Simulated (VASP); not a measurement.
# Ge2Sb2Se (Cmc2_1) in VASP: single point with PBE

Aim: the single point of Ge2Sb2Se with PBE.

Program: VASP 6.6.1. These are calculated values, not measurements. Logs are shortened: lines on timing, memory, paths and dates and some standing lists are left out, and cuts for length are marked.

## (1) The cell of the first run

The structure is orthorhombic, space group Cmc2_1 (No. 36). Conventional cell: a = 12.086 Å, b = 7.264 Å, c = 6.852 Å, α = 90.00°, β = 90.00°, γ = 90.00°. Ge (site symmetry 1) has 1 Se at 2.46 Å and 3 Sb at 2.70 to 2.74 Å within 3.2 Å. Within 3.7 Å of Sb (site symmetry 1) lie 3 Ge at 2.70 to 2.74 Å and 1 Sb at 3.35 Å and 1 Se at 3.65 Å. Se (site symmetry m) has 2 Ge at 2.46 Å within 3.2 Å.

## (2) Single point, PBE

Contents of INCAR:

```
PREC     = Accurate       # precision mode
ENCUT    = 500            # plane-wave cutoff, eV
EDIFF    = 1E-6           # SCF threshold, eV
ISMEAR   = 0              # smearing method
SIGMA    = 0.15           # smearing width, eV
LREAL    = False          # projectors in reciprocal space
LASPH    = True           # aspherical terms in the spheres
NELM     = 120            # most SCF steps
ALGO     = Normal         # electronic algorithm
ISIF     = 2              # what is computed and relaxed
LWAVE    = False          # write WAVECAR
LCHARG   = False          # write CHGCAR
GGA      = PE             # functional
NBANDS   = 55             # bands
GGA_COMPAT= False
```

Contents of KPOINTS:

```
Automatic mesh
0
Gamma
  2 2 2
```

Contents of POSCAR:

```
Ge2Sb2Se
1.0
    6.0431406268     -3.6321152020      0.0000000000
    6.0431406268      3.6321152020      0.0000000000
    0.0000000000      0.0000000000      6.8517444449
Ge Sb Se
4 4 2
Direct
    0.3082258368      0.0150803243      0.2136099321
    0.9849196757      0.6917741632      0.2136099321
    0.0150803243      0.3082258368      0.7136099321
    0.6917741632      0.9849196757      0.7136099321
   -0.0692891762      0.3464874536      0.3242738390
    0.6535125464      1.0692891762      0.3242738390
    1.0692891762      0.6535125464      0.8242738390
    0.3464874536     -0.0692891762      0.8242738390
    0.2974551184      0.7025448816      0.3612324579
    0.7025448816      0.2974551184      0.8612324579
```

Potentials or basis: VASP PAW PBE potentials, release 64 (Ge_d, Sb, Se).

The run is started by

```console
cat potpaw_PBE.64/Ge_d/POTCAR potpaw_PBE.64/Sb/POTCAR potpaw_PBE.64/Se/POTCAR > POTCAR
mpirun -np 1 vasp_std > vasp.out
```

OUTCAR:

```text
PREC = Accurate
   ENCUT = 500
   EDIFF = 1E-6
   ISMEAR = 0
   LREAL = False
   LASPH = True
   NELM = 120
   ISIF = 2
   GGA = PE

 ion  position               nearest neighbor table
   1  0.308  0.015  0.214-   9 2.46   5 2.70   8 2.72   6 2.74
   2  0.985  0.692  0.214-   9 2.46   6 2.70   7 2.72   5 2.74
   3  0.015  0.308  0.714-  10 2.46   8 2.70   5 2.72   7 2.74
   4  0.692  0.985  0.714-  10 2.46   7 2.70   6 2.72   8 2.74
   5  0.931  0.346  0.324-   1 2.70   3 2.72   2 2.74   6 3.35
   6  0.654  0.069  0.324-   2 2.70   4 2.72   1 2.74   5 3.35
   7  0.069  0.654  0.824-   4 2.70   2 2.72   3 2.74   8 3.35
   8  0.346  0.931  0.824-   3 2.70   1 2.72   4 2.74   7 3.35
   9  0.297  0.703  0.361-   1 2.46   2 2.46
  10  0.703  0.297  0.861-   3 2.46   4 2.46

  LATTYP: Found a base centered orthorhombic cell.
 ALAT       =     7.2642304040
 B/A-ratio  =     1.6638075311
 C/A-ratio  =     0.9432168398

  Lattice vectors:

 A1 = (  -6.0431406268,  -3.6321152020,   0.0000000000)
 A2 = (   6.0431406268,  -3.6321152020,   0.0000000000)
 A3 = (   0.0000000000,   0.0000000000,   6.8517444449)

Analysis of symmetry for initial positions (statically):
=====================================================================
 Subroutine PRICEL returns:
 Original cell was already a primitive cell.

 Routine SETGRP: Setting up the symmetry group for a
 base centered orthorhombic supercell.

 Subroutine GETGRP returns: Found  4 space group operations
 (whereof  2 operations were pure point group operations)
 out of a pool of  8 trial point group operations.

The static configuration has the point symmetry C_1h.
 The point group associated with its full space group is C_2v.

Analysis of symmetry for dynamics (positions and initial velocities):
=====================================================================
 Subroutine PRICEL returns:
 Original cell was already a primitive cell.

 Routine SETGRP: Setting up the symmetry group for a
 base centered orthorhombic supercell.

 Subroutine GETGRP returns: Found  4 space group operations
 (whereof  2 operations were pure point group operations)
 out of a pool of  8 trial point group operations.
[... 101 lines left out ...]
   EDIFFG = 0.1E-04   stopping-criterion for IOM
   NSW    =      0    number of steps for IOM
   IBRION =     -1    ionic relax: 0-MD 1-quasi-New 2-CG
   NFREE  =      0    steps in history (QN), initial steepest desc. (CG)
   ISIF   =      2    stress and relaxation
   ISYM   =      2    0-nonsym 1-usesym 2-fastsym
   POTIM  = 0.5000    time-step for ionic-motion
   TEBEG  =    0.0;   TEEND  =   0.0 temperature during run
   PSTRESS=    0.0 pullay stress
   NELECT =      88.0000    total number of electrons
   NUPDOWN=      -1.0000    fix difference up-down
   EMIN   =  10.00;   EMAX   =-10.00  energy-range for DOS
   EFERMI =   0.00;   METHOD = LEGACY
   ISMEAR =     0;   SIGMA  =   0.15  broadening in eV -4-tet -1-fermi 0-gaus
   EFERMI_NEDOS =   21; number of points for ismear=-14 and -15
   IALGO  =     38    algorithm
   IMIX   =      4    mixing-type and parameters
     AMIX     =   0.40;   BMIX     =  1.00
     AMIX_MAG =   1.60;   BMIX_MAG =  1.00
  volume/ion in A,a.u.               =      30.08       202.98
  Fermi-wavevector in a.u.,A,eV,Ry     =   1.086804  2.053762 16.070426  1.181143
  Thomas-Fermi vector in A             =   2.222949
   LORBIT       =      0    0 simple, 1 ext, 2 COOP (PROOUT), +10 PAW based schemes
   GGA     = PE    functional components
   LHFCALC =     F    Hartree Fock is set to
   AEXX    =    0.0000 exact exchange contribution
   IVDW    =     0    specifies the selected vdW correction
   LEPSILON=     F    determine dielectric tensor
   LRPA    =     F    only Hartree local field effects (RPA)
 non-spin polarized calculation
 Gauss-broadening in eV      SIGMA  =   0.15
  energy-cutoff  :      500.00
  volume of cell :      300.78
 maximum number of plane-waves:      7704
 NGX is ok and might be reduce to    54

 number of electron      87.9999974 magnetization

 Free energy of the ion-electron system (eV)
  ---------------------------------------------------
  ext. energy  EPLUGINS =         0.00000000
  ---------------------------------------------------
  free energy    TOTEN  =       -41.38596831 eV

  energy without entropy =      -41.37095756  energy(sigma->0) =      -41.37846294

 E-fermi :   4.4471     XC(G=0):  -8.9104

 val. band max:        4.3382498566   @ k =   0.5000   0.5000   0.0000
 cond. band min:       4.5893393434   @ k =   0.0000   0.0000   0.0000
 fundamental gap:      0.2510894867
 Fermi energy:         4.4470573447

 k-point     1 :       0.0000    0.0000    0.0000
  band No.  band energies     occupation
      1     -20.5618      2.00000
      2     -20.5606      2.00000
      3     -20.5544      2.00000
      4     -20.5542      2.00000
      5     -20.5395      2.00000
      6     -20.5394      2.00000
[... 337 lines left out ...]
     54       7.2754      0.00000
     55       8.3328      0.00000

------------------------ aborting loop because EDIFF is reached ----------------------------------------

  FORCE on cell =-STRESS in cart. coord.  units (eV):
  Direction    XX          YY          ZZ          XY          YZ          ZX
  --------------------------------------------------------------------------------------
  -------------------------------------------------------------------------------------
  Total        0.1000285      0.2451945      0.0147776      0.0000000      0.0000000      0.0000000
  in kB        0.5328204      1.3060744      0.0787154      0.0000000      0.0000000      0.0000000
  external PRESSURE =       0.6392034 kB  Pullay stress =       0.0000000 kB

 VOLUME and BASIS-vectors are now :
 -----------------------------------------------------------------------------
  energy-cutoff  :      500.00
  volume of cell :      300.78
      direct lattice vectors                 reciprocal lattice vectors
     6.043140627 -3.632115202  0.000000000     0.082738435 -0.137660832  0.000000000
     6.043140627  3.632115202  0.000000000     0.082738435  0.137660832  0.000000000
     0.000000000  0.000000000  6.851744445     0.000000000  0.000000000  0.145948234

 POSITION                                       TOTAL-FORCE (eV/Angst)
 -----------------------------------------------------------------------------------
      1.95378     -1.06474      1.46360         0.011566      0.001564     -0.055550
     10.13250     -1.06474      1.46360        -0.011566      0.001564     -0.055550
      1.95378      1.06474      4.88947         0.011566     -0.001564     -0.055550
     10.13250      1.06474      4.88947        -0.011566     -0.001564     -0.055550
      7.71829     -2.12197      2.22184        -0.100915      0.011016      0.040534
      4.36799     -2.12197      2.22184         0.100915      0.011016      0.040534
      4.36799      2.12197      5.64771         0.100915     -0.011016      0.040534
      7.71829      2.12197      5.64771        -0.100915     -0.011016      0.040534
      6.04314      1.47133      2.47507        -0.000000     -0.016038      0.030031
      6.04314     -1.47133      5.90094        -0.000000      0.016038      0.030031
 -----------------------------------------------------------------------------------
    total drift:                               -0.000001      0.000000     -0.000883

  FREE ENERGIE OF THE ION-ELECTRON SYSTEM (eV)
  ---------------------------------------------------
  free  energy   TOTEN  =       -41.3859683149 eV

  energy  without entropy=      -41.3709575589  energy(sigma->0) =      -41.37846294
```

stdout:

```text
POSCAR found type information on POSCAR GeSbSe
 POSCAR found :  3 types and      10 ions
 scaLAPACK will be used
 LDA part: xc-table for (Slater+PW92), standard interpolation
 POSCAR, INCAR and KPOINTS ok, starting setup
 FFT: planning ... GRIDC
 FFT: planning ... GRID_SOFT
 FFT: planning ... GRID
 WAVECAR not read
 entering main loop
```

It took 3.3 min on 1 thread of Intel Xeon (Emerald Rapids), shared host; peak memory 0.41 GiB.

What came out:

| Item | Value |
| --- | --- |
| Free energy | -41.3860 eV |
| Pressure | 0.1 GPa |
| Largest force | 0.109 eV/Å |
| Band gap on the k mesh | zero (bands 44 and 45 overlap by 0.25 eV) |

Forces in eV/Å, atoms in the order of the input:
```
Ge   0.012  0.002 -0.056
Ge  -0.012  0.002 -0.056
Ge   0.012 -0.002 -0.056
Ge  -0.012 -0.002 -0.056
Sb  -0.101  0.011  0.041
Sb   0.101  0.011  0.041
Sb   0.101 -0.011  0.041
Sb  -0.101 -0.011  0.041
Se   0.000 -0.016  0.030
Se   0.000  0.016  0.030
```

Caveat: the k points lie up to 0.50 Å⁻¹ apart; semilocal functionals underestimate gaps, and a narrow one can read as zero; spin-orbit coupling is left out, which moves the levels of the heavy elements.

The gap in the log of VASP goes by the Fermi energy; the results here count the filled bands.